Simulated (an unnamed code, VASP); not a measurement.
**BC5 in VASP and in the unnamed code**

Contents of INCAR:

```
SYSTEM = BC5
PREC = Accurate
ENCUT = 520
EDIFF = 1E-6
ISMEAR = -1
SIGMA = 0.02
LREAL = .FALSE.
LASPH = .TRUE.
NELM = 60
ALGO = Normal
ISIF = 2
LWAVE = .FALSE.
LCHARG = .FALSE.
GGA = PE
NBANDS = 20
```

KPOINTS

```
regular mesh
0
G
  14 14 5
  0 0 0
```

Contents of POSCAR:

```
BC5
1.0
    2.5515512629      0.0000000000      0.0000000000
   -1.2757756315      2.2097082128      0.0000000000
    0.0000000000      0.0000000000      6.3996570000
C B
5 1
Direct
    0.0000000000      0.0000000000      0.8989420000
    0.6666666667      0.3333333333      0.5813640000
    0.0000000000      0.0000000000      0.6645630000
    0.6666666667      0.3333333333      0.3390330000
    0.3333333333      0.6666666667      0.2595110000
    0.3333333333      0.6666666667      0.0075860000
```

Input for the unnamed code:

```yaml
crystal:
  lattice:
    - [2.5515512629, 0.0, 0.0]
    - [-1.2757756315, 2.2097082128, 0.0]
    - [0.0, 0.0, 6.399657]
  atoms:
    - { symbol: C, position: [0.0, 0.0, 0.898942] }
    - { symbol: C, position: [0.6666666667, 0.3333333333, 0.581364] }
    - { symbol: C, position: [0.0, 0.0, 0.664563] }
    - { symbol: C, position: [0.6666666667, 0.3333333333, 0.339033] }
    - { symbol: C, position: [0.3333333333, 0.6666666667, 0.259511] }
    - { symbol: B, position: [0.3333333333, 0.6666666667, 0.007586] }
hamiltonian:
  xc: pbe
  pseudopotentials: { kind: paw }
kpoints:
  mp_grid: { grid: [14, 14, 5] }
scf:
  occupations: { method: fermi_dirac, width: 0.02 }
  convergence: { dr2_threshold: 1.0e-09 }
basis:
  ecutwfc: 600
output:
  eigenvalues: true
  forces: true
  stress: true
```

Alike in both runs: task single point; functional PBE; k mesh 14 × 14 × 5; occupations fermi-dirac, width 0.02 eV; no spin polarisation.

|  | VASP | unnamed code |
| --- | --- | --- |
| version | VASP 6.6.1 | unnamed code |
| potentials or method | VASP PAW PBE potentials, release 64 (C, B) | scalar-relativistic, plane waves, PAW |
| plane-wave cutoff (eV) | 520 | 600 |
| valence electrons in the cell | 23 | 23 |

VASP gave:

* gap on the k mesh at the Fermi level (eV): none
* pressure (GPa): 0.0
* traceless stress, the component that is largest in VASP (GPa): -0.28
* rms of the force components (eV/Å): 0.061

Q: Estimate the unnamed code's values.

A: gap on the k mesh at the Fermi level (eV): none; pressure (GPa): -0.5; traceless stress, the component that is largest in VASP (GPa): -0.35; rms of the force components (eV/Å): 0.059.

Atom by atom the forces differ by 0.007 eV/Å (rms over components). A gap of «none» marks a metal or a gap that the smearing closes. The unnamed code's warnings: stress scf threshold loose.

Cost of the runs:

- unnamed code: 7 s of wall time on 4 threads of an AMD EPYC (Zen 3), started by `dft run input.yaml --threads 4 --pin off --max-ram 12288MiB --backend cpu --events-out ev --progress --plain --runs-dir out`.

Each run was timed once on a host shared with other jobs, which can slow it. A time includes anything else that the run computed. The unnamed code was a development build.
